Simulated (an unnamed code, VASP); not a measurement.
**SnO2 in VASP and in the unnamed code**

INCAR

```
SYSTEM = SnO2
  ALGO = Normal
  EDIFF = 1E-6
  ENCUT = 520
  ISIF = 2
  ISMEAR = 0
  LASPH = .True.
  LCHARG = .False.
  LREAL = .False.
  LWAVE = .False.
  NBANDS = 35
  NELM = 100
  PREC = Accurate
  SIGMA = 0.05
```

File KPOINTS:

```
k-points
0
Gamma
  6 6 8
  0 0 0
```

POSCAR

```
SnO2
1.0
    5.0045477642      0.0000000000      0.0000000000
    0.0000000000      4.4407916974      0.0000000000
    0.0000000000      0.0000000000      3.1900194031
Sn O
2 4
Direct
    0.5000000000      0.5000000000      0.5000000000
    0.0000000000      0.0000000000      0.0000000000
    0.3055669669      0.3065721211      0.0000000000
    0.8055669669      0.1934278789      0.5000000000
    0.1944330331      0.8065721211      0.5000000000
    0.6944330331      0.6934278789      0.0000000000
```

Input for the unnamed code:

```yaml
crystal:
  lattice:
    - [5.0045477642, 0.0, 0.0]
    - [0.0, 4.4407916974, 0.0]
    - [0.0, 0.0, 3.1900194031]
  atoms:
    - { symbol: Sn, position: [0.5, 0.5, 0.5] }
    - { symbol: Sn, position: [0.0, 0.0, 0.0] }
    - { symbol: O, position: [0.3055669669, 0.3065721211, 0.0] }
    - { symbol: O, position: [0.8055669669, 0.1934278789, 0.5] }
    - { symbol: O, position: [0.1944330331, 0.8065721211, 0.5] }
    - { symbol: O, position: [0.6944330331, 0.6934278789, 0.0] }
basis:
  ecutwfc: 420
kpoints:
  mp_grid: { grid: [6, 6, 8] }
hamiltonian:
  xc: lda
scf:
  occupations: { method: gaussian, width: 0.05 }
output:
  forces: true
  stress: true
  eigenvalues: true
```

Change from the starting cell: strain +0.0600 x Voigt [1, -1, 0, 0, 0, 0], atoms carried along.

Alike in both runs: task single point; functional LDA; k mesh 6 × 6 × 8; occupations gaussian, width 0.05 eV; no spin polarisation.

|  | VASP | unnamed code |
| --- | --- | --- |
| version | VASP 6.6.1 | unnamed code |
| potentials or method | VASP PAW LDA potentials, release 64 (Sn_d, O) | scalar-relativistic, plane waves, PAW |
| plane-wave cutoff (eV) | 520 | 420 |
| valence electrons in the cell | 52 | 52 |

The unnamed code gave:

```
gap on the k mesh at the Fermi level (eV)                     : 1.09
least direct gap on the mesh (eV)                             : 1.09
pressure (GPa)                                                : 0.0
traceless stress, the component that is largest in VASP (GPa) : -5.26
rms of the force components (eV/Å)                            : 0.053
```

Problem. Estimate VASP's values.

Solution. gap on the k mesh at the Fermi level (eV): 1.12; least direct gap on the mesh (eV): 1.12; pressure (GPa): 1.1; traceless stress, the component that is largest in VASP (GPa): -5.30; rms of the force components (eV/Å): 0.047.

LDA's correlation is that of Perdew and Zunger in VASP and of Perdew and Wang (1992) in the unnamed code. Atom by atom the forces differ by 0.010 eV/Å (rms over components).

How long it took:

|  | VASP | unnamed code |
| --- | --- | --- |
| wall time | not given | 15 s |
| run on | 1 core | 1 thread |
| processor | Intel Xeon 6975P-C (Granite Rapids) | Intel Xeon at 2.5 GHz (Skylake/Cascade Lake) |
| launch command | `mpirun -np 1 vasp_std > vasp.out` | `dft run input.yaml --threads 1 --pin off --max-ram 2560MiB --backend cpu --events-out ev --progress --plain --runs-dir out` |

Each time is that of a single run on a shared host, so it is rough. A time includes anything else that the run computed. The unnamed code was a development build. These times show the scale of the cost.
